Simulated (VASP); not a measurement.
A run of VASP 6.6.1 is set up as follows.

INCAR

```
SYSTEM = Cr
ALGO     = Normal         ! electronic algorithm
EDIFF    = 1E-6           ! SCF threshold, eV
ENCUT    = 500            ! plane-wave cutoff, eV
GGA      = RE             ! functional
GGA_COMPAT= .False.      
ISIF     = 2              ! what is computed and relaxed
ISMEAR   = -1             ! smearing method
LASPH    = .True.         ! aspherical terms in the spheres
LCHARG   = .True.         ! write CHGCAR
LELF     = .True.         ! ELF
LREAL    = .False.        ! projectors in reciprocal space
LVHAR    = .True.       
LWAVE    = .False.        ! write WAVECAR
NBANDS   = 12             ! bands
NELM     = 120            ! most SCF steps
PREC     = Accurate       ! precision mode
SIGMA    = 0.1            ! smearing width, eV
```

File KPOINTS:

```
k-points
0
Gamma
  25 25 25
  0 0 0
```

POSCAR

```
Cr
1.0
   -1.4313465308      1.4313465308      1.4313465308
    1.4313465308     -1.4313465308      1.4313465308
    1.4313465308      1.4313465308     -1.4313465308
Cr
1
Direct
    0.0000000000      0.0000000000      0.0000000000
```

Potentials or basis: VASP PAW PBE potentials, release 64 (Cr_pv).

Command:

```console
$ cat potpaw_PBE.64/Cr_pv/POTCAR > POTCAR
$ mpirun -np 1 vasp_std > vasp.out
```

Q: What does it give for the pressure?

A: -0.6 GPa.

Q: What does it give for the band gap on the k mesh?

A: Zero (bands 6 and 7 overlap by 3.23 eV).

Caveat: the PAW data sets were made with another functional, which shifts forces and pressure a little; the run has no spin polarisation. Spin polarisation is off, so any magnetic state and its effect on volume and gap are missing.

The revPBE single point behind this needed 55 s of wall time on one MPI rank of Intel Xeon (Emerald Rapids). The host was shared with other jobs.
